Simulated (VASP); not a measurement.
# SiO2 in VASP: notebook, part 2 of 2

VASP 6.6.1. Earlier steps stand in the parts before.

**4. Relaxation of cell and atoms, r2SCAN**

This run uses another cell than the first one, of 9.87 Å³/atom.

POSCAR reads:

```
SiO2
1.0
    4.4490898180      0.0000000000      0.0000000000
    0.0000000000      4.4493136969      0.0000000000
    0.0000000000      0.0000000000      2.9917634089
Si O
2 4
Direct
    0.5000000000      0.5000000000      0.5000000000
    0.0000000000      0.0000000000      0.0000000000
    0.3058623572      0.3059582262      0.0000000000
    0.8058623572      0.1940417738      0.5000000000
    0.1941376428      0.8059582262      0.5000000000
    0.6941376428      0.6940417738      0.0000000000
```

INCAR.step1 reads:

```
PREC = Accurate
ENCUT = 600
ISMEAR = 0
SIGMA = 0.1
LREAL = F
LASPH = T
NELM = 80
GGA = PE
ALGO = Normal
EDIFF = 1E-4
LWAVE = T
LCHARG = F
```

INCAR.step2 reads:

```
PREC = Accurate
ENCUT = 600
EDIFF = 1E-7
ISMEAR = 0
SIGMA = 0.1
LREAL = F
LASPH = T
NELM = 80
ALGO = Normal
ISIF = 3
LWAVE = F
LCHARG = F
METAGGA = R2SCAN
LMIXTAU = T
IBRION = 2
NSW = 80
EDIFFG = -0.05
ISTART = 1
```

KPOINTS reads:

```
Automatic mesh
0
Gamma
  4 4 6
```

Potentials or basis: VASP PAW PBE potentials, release 64 (Si, O).

Started as:

```sh
$ cat potpaw_PBE.64/Si/POTCAR potpaw_PBE.64/O/POTCAR > POTCAR
$ cp INCAR.step1 INCAR
$ mpirun -np 1 vasp_std > vasp.out
$ cp INCAR.step2 INCAR
$ mpirun -np 1 vasp_std > vasp.out
```

OUTCAR:

```text
PREC = Accurate
   ENCUT = 600
   EDIFF = 1E-7
   ISMEAR = 0
   LREAL = F
   LASPH = T
   NELM = 80
   ISIF = 3
   METAGGA = R2SCAN
   IBRION = 2
   NSW = 80
   EDIFFG = -0.05
   ISTART = 1

 ion  position               nearest neighbor table
   1  0.500  0.500  0.500-   4 1.92   5 1.92   3 1.93   6 1.93   3 1.93   6 1.93
   2  0.000  0.000  0.000-   3 1.92   6 1.92   5 1.93   4 1.93   4 1.93   5 1.93
   3  0.306  0.306  0.000-   2 1.92   1 1.93   1 1.93
   4  0.806  0.194  0.500-   1 1.92   2 1.93   2 1.93
   5  0.194  0.806  0.500-   1 1.92   2 1.93   2 1.93
   6  0.694  0.694  0.000-   2 1.92   1 1.93   1 1.93

  LATTYP: Found a simple orthorhombic cell.
 ALAT       =     2.9917634089
 B/A-ratio  =     1.4871128528
 C/A-ratio  =     1.4871876846

  Lattice vectors:

 A1 = (   0.0000000000,   0.0000000000,   2.9917634089)
 A2 = (   4.4490898180,   0.0000000000,   0.0000000000)
 A3 = (   0.0000000000,   4.4493136969,   0.0000000000)

Analysis of symmetry for initial positions (statically):
=====================================================================
 Subroutine PRICEL returns:
 Original cell was already a primitive cell.

 Routine SETGRP: Setting up the symmetry group for a
 simple orthorhombic supercell.

 Subroutine GETGRP returns: Found  8 space group operations
 (whereof  4 operations were pure point group operations)
 out of a pool of  8 trial point group operations.

The static configuration has the point symmetry C_2h.
 The point group associated with its full space group is D_2h.

Analysis of symmetry for dynamics (positions and initial velocities):
=====================================================================
 Subroutine PRICEL returns:
 Original cell was already a primitive cell.

 Routine SETGRP: Setting up the symmetry group for a
 simple orthorhombic supercell.

 Subroutine GETGRP returns: Found  8 space group operations
[... 135 lines left out ...]
  Thomas-Fermi vector in A             =   2.462263
   LORBIT       =      0    0 simple, 1 ext, 2 COOP (PROOUT), +10 PAW based schemes
   METAGGA = R2SCAN    functional components
   LHFCALC =     F    Hartree Fock is set to
   AEXX    =    0.0000 exact exchange contribution
   IVDW    =     0    specifies the selected vdW correction
   LEPSILON=     F    determine dielectric tensor
   LRPA    =     F    only Hartree local field effects (RPA)
 conjugate gradient relaxation of ions
 non-spin polarized calculation
 Gauss-broadening in eV      SIGMA  =   0.10
  energy-cutoff  :      600.00
  volume of cell :       59.22
 maximum number of plane-waves:      2004
 NGX is ok and might be reduce to    36
   NGX = 17   NGY = 17   NGZ = 11

--------------------------------------- Ionic step        1  -------------------------------------------

 number of electron      31.9999983 magnetization

 Free energy of the ion-electron system (eV)
  ---------------------------------------------------
  ext. energy  EPLUGINS =         0.00000000
  ---------------------------------------------------
  free energy    TOTEN  =       -56.28506340 eV

  energy without entropy =      -56.28506340  energy(sigma->0) =      -56.28506340

------------------------ aborting loop because EDIFF is reached ----------------------------------------

  FORCE on cell =-STRESS in cart. coord.  units (eV):
  Direction    XX          YY          ZZ          XY          YZ          ZX
  --------------------------------------------------------------------------------------
  -------------------------------------------------------------------------------------
  Total      -15.3222461    -15.3211811    -24.2159061     -0.0000000      0.0000000      0.0000000
  in kB     -414.5162601   -414.4874475   -655.1184958     -0.0000000      0.0000000      0.0000000
  external PRESSURE =    -494.7074011 kB  Pullay stress =       0.0000000 kB
[... 27 lines left out ...]
--------------------------------------- Ionic step        2  -------------------------------------------

 number of electron      31.9999998 magnetization

 E-fermi :  11.7496     XC(G=0): -14.2089

 val. band max:       11.3289129847   @ k =   0.0000   0.0000   0.0000
 cond. band min:      20.3722147193   @ k =   0.0000   0.0000   0.0000
 fundamental gap:      9.0433017347
 Fermi energy:        11.7496200210

 k-point     1 :       0.0000    0.0000    0.0000
  band No.  band energies     occupation
      1     -15.0689      2.00000
      2     -10.1488      2.00000
      3     -10.0936      2.00000
      4     -10.0935      2.00000
      5      -0.9922      2.00000
      6       2.8028      2.00000
[... 742 lines left out ...]
--------------------------------------- Ionic step        7  -------------------------------------------

 number of electron      31.9999999 magnetization

 Free energy of the ion-electron system (eV)
  ---------------------------------------------------
  ext. energy  EPLUGINS =         0.00000000
  ---------------------------------------------------
  free energy    TOTEN  =       -58.85108701 eV

  energy without entropy =      -58.85108701  energy(sigma->0) =      -58.85108701

 E-fermi :   8.2525     XC(G=0): -12.8757

 val. band max:        7.8145583373   @ k =   0.0000   0.0000   0.0000
 cond. band min:      14.3265018139   @ k =   0.0000   0.0000   0.0000
 fundamental gap:      6.5119434766
 Fermi energy:         8.2525231945

 k-point     1 :       0.0000    0.0000    0.0000
  band No.  band energies     occupation
      1     -15.7269      2.00000
      2     -12.1366      2.00000
      3     -12.1365      2.00000
      4     -11.8488      2.00000
      5      -3.2499      2.00000
      6       1.3064      2.00000
[... 576 lines left out ...]
  FREE ENERGIE OF THE ION-ELECTRON SYSTEM (eV)
  ---------------------------------------------------
  free  energy   TOTEN  =       -58.8510870137 eV

  energy  without entropy=      -58.8510870137  energy(sigma->0) =      -58.85108701

 reached required accuracy - stopping structural energy minimisation
```

Run time: 5.2 min. Hardware: 1 thread of Intel Xeon 6975P-C (Granite Rapids), shared host; peak memory 0.2 GiB.

Results:

```yaml
Free_energy: -58.8511 eV
Relaxed_volume: 7.78 Å³/atom
Relaxed_cell: a = 4.178 Å, b = 4.178 Å, c = 2.674 Å, α = 90.00°, β = 90.00°, γ = 90.00°
Space_group_after_relaxing_to_0.1_Å: P4_2/mnm (No. 136)
Energy_gained_by_relaxing: 427.7 meV/atom
Ionic_steps: 7
Pressure_after_relaxing: 0.2 GPa
Largest_force_after_relaxing: 0.018 eV/Å
Band_gap_on_the_k_mesh: 6.51 eV
```

Forces on the atoms (eV/Å):
```
Si   0.000  0.000  0.000
Si   0.000  0.000  0.000
O    0.013  0.012  0.000
O    0.013 -0.012  0.000
O   -0.013  0.012  0.000
O   -0.013 -0.012  0.000
```

Step by step:
| step | energy change (eV) | largest force (eV/Å) | pressure (GPa) | volume (Å³) |
| --- | --- | --- | --- | --- |
| 1 | 0.0000 | 0.5283 | -49.47 | 59.22 |
| 2 | 1.3826 | 3.9272 | 143.54 | 36.67 |
| 3 | -2.5396 | 0.3288 | -4.33 | 47.38 |
| 4 | -2.5492 | 0.4054 | -0.94 | 46.91 |
| 5 | -2.5501 | 0.4445 | 0.78 | 46.68 |
| 6 | -2.5596 | 0.3003 | -0.18 | 46.67 |
| 7 | -2.5660 | 0.0177 | 0.16 | 46.67 |

Final structure:
```cif
data_structure
_symmetry_space_group_name_H-M 'P 1'
_symmetry_Int_Tables_number 1
_cell_length_a 4.1777
_cell_length_b 4.1779
_cell_length_c 2.6741
_cell_angle_alpha 90.000
_cell_angle_beta 90.000
_cell_angle_gamma 90.000
_cell_volume 46.67
loop_
_atom_site_label
_atom_site_type_symbol
_atom_site_fract_x
_atom_site_fract_y
_atom_site_fract_z
_atom_site_occupancy
Si1 Si 0.50000 0.50000 0.50000 1
Si2 Si 0.00000 0.00000 0.00000 1
O1 O 0.30570 0.30578 0.00000 1
O2 O 0.80570 0.19422 0.50000 1
O3 O 0.19430 0.80578 0.50000 1
O4 O 0.69430 0.69422 0.00000 1
```

Caveat: the volume moved by over 15 % at a fixed basis, so the end points are rough; the PAW data sets were made with another functional, which shifts forces and pressure a little.

**5. Summary**

| task | cell | k mesh | cutoff (eV) | smearing | gap on the mesh (eV) | pressure (GPa) | largest force (eV/Å) |
| --- | --- | --- | --- | --- | --- | --- | --- |
| single point | a = 4.185, b = 4.185, c = 2.668 Å, 6 atoms | 4 × 4 × 6 | 520 | gaussian 0.1 eV | 6.52 | 0.6 | 0.07 |
| single point | a = 4.185, b = 4.185, c = 2.669 Å, 6 atoms | 6 × 6 × 8 | 520 | gaussian 0.02 eV | 6.51 | 0.4 | 0.02 |
| relaxation of cell and atoms | relaxed from a = 4.449, b = 4.449, c = 2.992 Å, 6 atoms | 4 × 4 × 6 | 600 | gaussian 0.1 eV | 6.51 | 0.2 | 0.02 |

Alike in all rows: level r2SCAN; potentials or basis VASP PAW PBE potentials, release 64 (Si, O); no spin polarisation.

Caveats: the PAW data sets were made with another functional, which shifts forces and pressure a little; the volume moved by over 15 % at a fixed basis, so the end points are rough (at least some runs).

Total energies depend on the potentials used, so only differences within one code and one set of settings carry meaning.
